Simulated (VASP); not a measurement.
# Fe (Im-3m) in VASP: a series of runs

Runs on Fe. Level: PBE. Tasks: single point.

All numbers are computed with VASP 6.6.1; they aren't measurements. Logs are shortened: lines on timing, memory, paths and dates and some standing lists are left out, and cuts for length are marked.

## (1) The cell of the first run

The structure is cubic, space group Im-3m (No. 229). The conventional cell has a = 2.886 Å, b = 2.886 Å, c = 2.886 Å, α = 90.00°, β = 90.00°, γ = 90.00°. Within 3.3 Å of Fe (site symmetry m-3m) lie 14 Fe at 2.50 to 2.89 Å.

## (2) Single point, PBE, collinear spin, ferromagnetic start

The input, INCAR:

```
ALGO     = Normal         # electronic algorithm
EDIFF    = 1E-6           # SCF threshold, eV
ENCUT    = 520            # plane-wave cutoff, eV
GGA      = PE             # functional
ISIF     = 2              # what is computed and relaxed
ISMEAR   = -1             # smearing method
ISPIN    = 2              # spin polarisation
ISYM     = 0            
LASPH    = T              # aspherical terms in the spheres
LCHARG   = T              # write CHGCAR
LELF     = T              # ELF
LMAXMIX  = 4              # l up to which the mixer works
LORBIT   = 11             # projections on sites
LREAL    = F              # projectors in reciprocal space
LVHAR    = T            
LWAVE    = F              # write WAVECAR
MAGMOM   = 4 4            # initial moments
NBANDS   = 19             # bands
NELM     = 150            # most SCF steps
PREC     = Accurate       # precision mode
SIGMA    = 0.05           # smearing width, eV
```

The input, KPOINTS:

```
k-points
0
Gamma
  12 10 6
```

The input, POSCAR:

```
Fe
1.0
    1.4430000000     -1.4430000000     -1.4430000000
   -2.8860000000      0.0000000000      0.0000000000
    0.0000000000      2.8860000000     -2.8860000000
Fe
2
Direct
    0.0000000000      0.0000000000      0.0000000000
    0.0000000000      0.5000000000      0.5000000000
```

Potentials or basis: VASP PAW PBE potentials, release 64 (Fe).

Command:

```sh
> cat potpaw_PBE.64/Fe/POTCAR > POTCAR
> mpirun -np 1 vasp_std > vasp.out
```

OUTCAR:

```text
EDIFF = 1E-6
   ENCUT = 520
   GGA = PE
   ISIF = 2
   ISMEAR = -1
   ISPIN = 2
   ISYM = 0
   LASPH = T
   LORBIT = 11
   LREAL = F
   NELM = 150
   PREC = Accurate

 ion  position               nearest neighbor table
   1  0.000  0.000  0.000-   2 2.50   2 2.50   2 2.50   2 2.50   2 2.89   2 2.89   2 2.89   2 2.89

   2  0.000  0.500  0.500-   1 2.50   1 2.50   1 2.50   1 2.50   1 2.89   1 2.89   1 2.89   1 2.89

IMPORTANT INFORMATION: All symmetrisations will be switched off!
NOSYMM: (Re-)initialisation of all symmetry stuff for point group C_1.

----------------------------------------------------------------------------------------

                                     Primitive cell

  volume of cell :      24.0375

  direct lattice vectors                    reciprocal lattice vectors
     1.443000000 -1.443000000 -1.443000000     0.000000000 -0.346500347 -0.346500347
    -2.886000000  0.000000000  0.000000000    -0.346500347 -0.173250173 -0.173250173
     0.000000000  2.886000000 -2.886000000     0.000000000  0.173250173 -0.173250173

  length of vectors
     2.499349315  2.886000000  4.081420341     0.490025489  0.424374522  0.245012745

  position of ions in fractional coordinates (direct lattice)
     0.000000000  0.000000000  0.000000000
     0.000000000  0.500000000  0.500000000

  ion indices of the primitive-cell ions
   primitive index   ion index
                 1           1
                 2           2

----------------------------------------------------------------------------------------

 KPOINTS: k-points

Automatic generation of k-mesh.
 Grid dimensions read from file:
 generate k-points for:   12   10    6

 Generating k-lattice:

  Cartesian coordinates                     Fractional coordinates (reciprocal lattice)
     0.000000000 -0.028875029 -0.028875029     0.083333333  0.000000000  0.000000000
    -0.034650035 -0.017325017 -0.017325017     0.000000000  0.100000000  0.000000000
     0.000000000  0.028875029 -0.028875029     0.000000000  0.000000000  0.166666667

  Length of vectors
     0.040835457  0.042437452  0.040835457

  Shift w.r.t. Gamma in fractional coordinates (k-lattice)
[... 87 lines left out ...]
   EMIN   =  10.00;   EMAX   =-10.00  energy-range for DOS
   EFERMI =   0.00;   METHOD = LEGACY
   ISMEAR =    -1;   SIGMA  =   0.05  broadening in eV -4-tet -1-fermi 0-gaus
   EFERMI_NEDOS =   21; number of points for ismear=-14 and -15
   IALGO  =     38    algorithm
   IMIX   =      4    mixing-type and parameters
     AMIX     =   0.40;   BMIX     =  1.00
     AMIX_MAG =   1.60;   BMIX_MAG =  1.00
  volume/ion in A,a.u.               =      12.02        81.11
  Fermi-wavevector in a.u.,A,eV,Ry     =   1.429394  2.701162 27.798962  2.043166
  Thomas-Fermi vector in A             =   2.549352
   LORBIT       =     11    0 simple, 1 ext, 2 COOP (PROOUT), +10 PAW based schemes
   GGA     = PE    functional components
   LHFCALC =     F    Hartree Fock is set to
   AEXX    =    0.0000 exact exchange contribution
   IVDW    =     0    specifies the selected vdW correction
   LEPSILON=     F    determine dielectric tensor
   LRPA    =     F    only Hartree local field effects (RPA)
 spin polarized calculation
  energy-cutoff  :      520.00
  volume of cell :       24.04
 maximum number of plane-waves:       672
   NGX =  9   NGY = 11   NGZ = 15

 number of electron      15.9999986 magnetization       4.5821393

 Free energy of the ion-electron system (eV)
  ---------------------------------------------------
  ext. energy  EPLUGINS =         0.00000000
  ---------------------------------------------------
  free energy    TOTEN  =       -16.45020080 eV

  energy without entropy =      -16.43254868  energy(sigma->0) =      -16.44137474

 E-fermi :   5.2428     XC(G=0): -12.7978

 val. band max:        5.2371439745   @ k =  -0.0833   0.0000   0.1667
 cond. band min:       5.2434259800   @ k =  -0.4167   0.0000   0.3333
 fundamental gap:      0.0062820056
 Fermi energy:         5.2427898096

 spin component 1

 k-point     1 :       0.0000    0.0000    0.0000
  band No.  band energies     occupation
      1      -2.8418      1.00000
      2       0.6296      1.00000
      3       2.0595      1.00000
      4       3.0455      1.00000
      5       3.0485      1.00000
      6       3.0542      1.00000
[... 517 lines left out ...]
     18      21.5296      0.00000
     19      22.9517      0.00000

 [... further k-points ...]

 spin component 2

 k-point     1 :       0.0000    0.0000    0.0000
  band No.  band energies     occupation
      1      -2.6872      1.00000
      2       1.9592      1.00000
      3       3.8829      1.00000
      4       5.0740      0.96695
      5       5.0759      0.96573
      6       5.0786      0.96385
[... 517 lines left out ...]
     18      22.3228      0.00000
     19      23.6133      0.00000

 [... further k-points ...]

------------------------ aborting loop because EDIFF is reached ----------------------------------------

  FORCE on cell =-STRESS in cart. coord.  units (eV):
  Direction    XX          YY          ZZ          XY          YZ          ZX
  --------------------------------------------------------------------------------------
  -------------------------------------------------------------------------------------
  Total       -1.4277095     -1.3448660     -1.3451082     -0.0026959      0.0053106     -0.0027007
  in kB      -95.1615403    -89.6397483    -89.6558904     -0.1796880      0.3539697     -0.1800091
  external PRESSURE =     -91.4857263 kB  Pullay stress =       0.0000000 kB

 VOLUME and BASIS-vectors are now :
 -----------------------------------------------------------------------------
  energy-cutoff  :      520.00
  volume of cell :       24.04
      direct lattice vectors                 reciprocal lattice vectors
     1.443000000 -1.443000000 -1.443000000     0.000000000 -0.346500347 -0.346500347
    -2.886000000  0.000000000  0.000000000    -0.346500347 -0.173250173 -0.173250173
     0.000000000  2.886000000 -2.886000000     0.000000000  0.173250173 -0.173250173

 POSITION                                       TOTAL-FORCE (eV/Angst)
 -----------------------------------------------------------------------------------
      0.00000      0.00000      0.00000         0.000000     -0.000001      0.000001
     -1.44300      1.44300     -1.44300        -0.000000      0.000001     -0.000001
 -----------------------------------------------------------------------------------
    total drift:                               -0.000000     -0.000002      0.000000

  FREE ENERGIE OF THE ION-ELECTRON SYSTEM (eV)
  ---------------------------------------------------
  free  energy   TOTEN  =       -16.4502007950 eV

  energy  without entropy=      -16.4325486776  energy(sigma->0) =      -16.44137474

 total charge

# of ion       s       p       d       tot
------------------------------------------
    1        0.463   0.490   6.204   7.158
    2        0.463   0.490   6.204   7.158
--------------------------------------------------
tot          0.927   0.981  12.409  14.316

 magnetization (x)

# of ion       s       p       d       tot
------------------------------------------
    1       -0.014  -0.055   2.369   2.299
    2       -0.014  -0.055   2.369   2.299
--------------------------------------------------
tot         -0.029  -0.110   4.737   4.599
```

stdout:

```text
POSCAR found type information on POSCAR Fe
 POSCAR found :  1 types and       2 ions
 scaLAPACK will be used
 LDA part: xc-table for (Slater+PW92), standard interpolation
 -----------------------------------------------------------------------------
|                                                                             |
|           W    W    AA    RRRRR   N    N  II  N    N   GGGG   !!!           |
|           W    W   A  A   R    R  NN   N  II  NN   N  G    G  !!!           |
|           W    W  A    A  R    R  N N  N  II  N N  N  G       !!!           |
|           W WW W  AAAAAA  RRRRR   N  N N  II  N  N N  G  GGG   !            |
|           WW  WW  A    A  R   R   N   NN  II  N   NN  G    G                |
|           W    W  A    A  R    R  N    N  II  N    N   GGGG   !!!           |
|                                                                             |
|     Your reciprocal lattice and k-lattice belong to different lattice       |
|     classes:                                                                |
|                                                                             |
|        The reciprocal lattice is base centered orthorhombic,                |
|        whereas your k-lattice is simple monoclinic.                         |
|                                                                             |
|     Results are often still useful ...                                      |
|                                                                             |
 -----------------------------------------------------------------------------

 POSCAR, INCAR and KPOINTS ok, starting setup
 FFT: planning ... GRIDC
 FFT: planning ... GRID_SOFT
 FFT: planning ... GRID
 WAVECAR not read
 entering main loop
```

It took 2.8 min on 1 thread of Intel Xeon Platinum 8559C (Emerald Rapids), shared host; peak memory 0.34 GiB.

What came out:

| Quantity | Value |
| --- | --- |
| Free energy | -16.4502 eV |
| Pressure | -9.1 GPa |
| Net moment | 4.58 μB per cell |
| Site moments | Fe +2.30 μB |
| Valence electrons inside the program's atomic spheres | Fe 7.16 |

Stress tensor (GPa, compression positive):
```
-9.52 -0.02 -0.02
-0.02 -8.96  0.04
-0.02  0.04 -8.97
```

Caveat: the cell stands under tension.

## (3) Single point, PBE, collinear spin, ferromagnetic start

The input, INCAR:

```
SYSTEM = Fe
PREC = Accurate
ENCUT = 520
EDIFF = 1E-6
ISMEAR = -1
SIGMA = 0.05
LREAL = .FALSE.
LASPH = .TRUE.
NELM = 150
ALGO = Normal
ISIF = 2
LWAVE = .FALSE.
LCHARG = .FALSE.
ISPIN = 2
MAGMOM = 4 4
LORBIT = 11
LMAXMIX = 4
GGA = PE
NBANDS = 19
ISYM = 0
```

The input, KPOINTS:

```
Automatic mesh
0
G
  12 10 6
  0 0 0
```

POSCAR is that of step 2.

Potentials or basis: VASP PAW PBE potentials, release 64 (Fe).

Command:

```sh
> cat potpaw_PBE.64/Fe/POTCAR > POTCAR
> mpirun -np 1 vasp_std > vasp.out
```

Run time: 2.7 min. Hardware: 1 thread of Intel Xeon Platinum 8559C (Emerald Rapids), shared host; peak memory 0.33 GiB.

It converged, with:

```
Free energy                                           : -16.4502 eV
Pressure                                              : -9.1 GPa
Net moment                                            : 4.58 μB per cell
Site moments                                          : Fe +2.30 μB
Valence electrons inside the program's atomic spheres : Fe 7.16
```

Stress tensor (GPa, compression positive):
```
-9.52 -0.02 -0.02
-0.02 -8.96  0.04
-0.02  0.04 -8.97
```

Levels at points of the mesh, in eV from the Fermi level:
Spin up:
```csv
k point,band 7,band 8,band 9,band 10,band 11,band 12,band 13,band 14
"(0.00, 0.00, 0.00)",-1.08,-1.08,-1.02,-0.91,0.27,0.56,6.88,17.91
"(0.50, 0.00, 0.00)",0.02,0.03,0.03,0.27,0.56,6.88,9.56,9.57
"(0.00, 0.50, 0.00)",-1.11,-1.11,-0.71,-0.71,2.15,2.15,10.59,10.59
"(0.50, 0.50, 0.00)",-1.11,-1.11,-0.71,-0.71,2.14,2.14,10.59,10.59
"(0.00, 0.00, 0.50)",-1.22,-1.22,-1.07,-1.07,-1.01,-1.01,15.22,15.22
"(0.50, 0.00, 0.50)",-1.27,-1.27,0.15,0.15,4.91,4.91,7.44,7.44
"(0.00, 0.50, 0.50)",-0.91,-0.91,0.28,0.28,0.56,0.56,6.87,6.87
"(0.50, 0.50, 0.50)",-0.91,-0.91,0.27,0.27,0.56,0.56,6.87,6.87
```
Spin down:
| k point | band 2 | band 3 | band 4 | band 5 | band 6 | band 7 | band 8 | band 9 | band 10 | band 11 |
| --- | --- | --- | --- | --- | --- | --- | --- | --- | --- | --- |
| (0.00, 0.00, 0.00) | -3.28 | -1.36 | -0.17 | -0.17 | -0.16 | 0.64 | 1.60 | 1.74 | 1.75 | 1.98 |
| (0.50, 0.00, 0.00) | -2.63 | -2.63 | -1.36 | 0.64 | 1.60 | 1.98 | 2.33 | 2.34 | 2.34 | 2.62 |
| (0.00, 0.50, 0.00) | -2.71 | -1.39 | -1.39 | -0.99 | -0.99 | 1.46 | 1.46 | 1.98 | 1.98 | 3.86 |
| (0.50, 0.50, 0.00) | -2.71 | -1.39 | -1.39 | -0.99 | -0.99 | 1.46 | 1.46 | 1.98 | 1.98 | 3.86 |
| (0.00, 0.00, 0.50) | -5.66 | -0.79 | -0.79 | -0.47 | -0.47 | 1.08 | 1.08 | 1.42 | 1.42 | 1.83 |
| (0.50, 0.00, 0.50) | -2.18 | -1.68 | -1.68 | 0.12 | 0.12 | 0.84 | 0.84 | 2.48 | 2.48 | 5.94 |
| (0.00, 0.50, 0.50) | -3.28 | -1.36 | -1.36 | 0.64 | 0.64 | 1.60 | 1.60 | 1.98 | 1.98 | 2.61 |
| (0.50, 0.50, 0.50) | -3.28 | -1.36 | -1.36 | 0.64 | 0.64 | 1.61 | 1.61 | 1.98 | 1.98 | 2.62 |

Caveat: the cell stands under tension.
